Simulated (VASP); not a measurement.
**Ti3Al: single point with HSE06**

Crystal: Ti3Al.

```
Ti Al
1.0
     0.00000    3.18479    3.18479
     3.18479    0.00000    3.18479
     3.18479    3.18479    0.00000
Ti Al
3 1
Direct
  0.75000 0.75000 0.75000
  0.25000 0.25000 0.25000
  0.00000 0.00000 0.00000
  0.50000 0.50000 0.50000
```

| Item | Value |
| --- | --- |
| Program | VASP 6.6.1 |
| Task | single point |
| Functional | HSE06 |
| Potentials or basis | VASP PAW PBE potentials, release 64 (Ti_sv, Al) |
| Cutoff | 520 eV |
| k mesh | 6 × 6 × 6 |
| Occupations | gaussian, width 0.1 eV |
| Spin | no spin polarisation |
| Dipole correction | no |
| Grid for exact exchange (PRECFOCK) | Normal |
| Further INCAR settings | ALGO = Normal; EDIFF = 1e-07; NBANDS = 28 |
| Share of exact exchange | 0.25 |
| Screening parameter | 0.2079 1/Å |

| Property | Result |
| --- | --- |
| Pressure | 2.3 GPa |
| Band gap on the k mesh | zero (an odd number of electrons rules out a gap without spin polarisation) |

Levels at points of the mesh, in eV from the Fermi level:
```csv
k point,band 15,band 16,band 17,band 18,band 19,band 20,band 21,band 22,band 23,band 24
"(0.00, 0.00, 0.00)",-2.20,-2.10,-2.10,-2.10,-0.12,-0.12,-0.12,3.16,3.16,3.16
"(0.50, 0.00, 0.00)",-2.36,-2.36,-0.36,-0.36,-0.30,-0.22,-0.22,1.21,1.54,1.54
"(0.50, 0.50, 0.00)",-2.56,-2.49,-0.93,-0.93,-0.26,0.13,0.13,1.64,1.80,1.80
```

Run time: 3.3 h on 4 MPI ranks on Intel(R) Xeon(R) Platinum 8488C (Sapphire Rapids), on a shared host, peak memory 0.35 GiB a rank.

Caveat: the PAW data sets were made with another functional, which shifts forces and pressure a little.
